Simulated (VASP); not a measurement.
Here is a VASP 6.6.1 calculation.

The input INCAR:

```
SYSTEM = SrAl2Os
PREC     = Accurate       ! precision mode
ENCUT    = 520            ! plane-wave cutoff, eV
EDIFF    = 1E-6           ! SCF threshold, eV
ISMEAR   = 0              ! smearing method
SIGMA    = 0.1            ! smearing width, eV
LREAL    = .False.        ! projectors in reciprocal space
LASPH    = .True.         ! aspherical terms in the spheres
NELM     = 150            ! most SCF steps
ALGO     = Fast           ! electronic algorithm
ISIF     = 2              ! what is computed and relaxed
LWAVE    = .False.        ! write WAVECAR
LCHARG   = .True.         ! write CHGCAR
ISPIN    = 2              ! spin polarisation
MAGMOM   = 0 0 0 1        ! initial moments
LORBIT   = 11             ! projections on sites
LMAXMIX  = 4              ! l up to which the mixer works
GGA      = PE             ! functional
LELF     = .True.         ! ELF
LVHAR    = .True.       
NBANDS   = 24             ! bands
```

File KPOINTS:

```
regular mesh
0
Gamma
  6 6 2
  0 0 0
```

Contents of POSCAR:

```
SrAl2Os
1.0
    3.2676704728      0.0000000000      0.0000000000
   -1.6338352364      2.8298856407      0.0000000000
    0.0000000000      0.0000000000      9.0241127469
Sr Al Os
1 2 1
Direct
    0.3333333333      0.6666666667      0.5000000000
    0.0000000000      0.0000000000      0.8099305650
    0.0000000000      0.0000000000      0.1900694350
    0.3333333333      0.6666666667      0.0000000000
```

Potentials or basis: VASP PAW PBE potentials, release 64 (Sr_sv, Al, Os).

The run is started by

```console
$ cat potpaw_PBE.64/Sr_sv/POTCAR potpaw_PBE.64/Al/POTCAR potpaw_PBE.64/Os/POTCAR > POTCAR
$ mpirun -np 1 vasp_std > vasp.out
```

(1) Estimate the band gap on the k mesh.

(2) Predict the pressure.

(3) Estimate the net moment.

Answers

(1) zero (filled and empty bands overlap).

(2) 0.0 GPa.

(3) 0.00 μB per cell.

Caveat: the k points lie up to 0.37 Å⁻¹ apart, too coarse for converged energies and pressures of a metal; spin-orbit coupling is left out, which moves the levels of the heavy elements.

The PBE single point behind this (4 atoms in its input) needed 66 s of wall time on one MPI rank of Intel Xeon 8259CL. The host was shared with other jobs, which can slow a run.
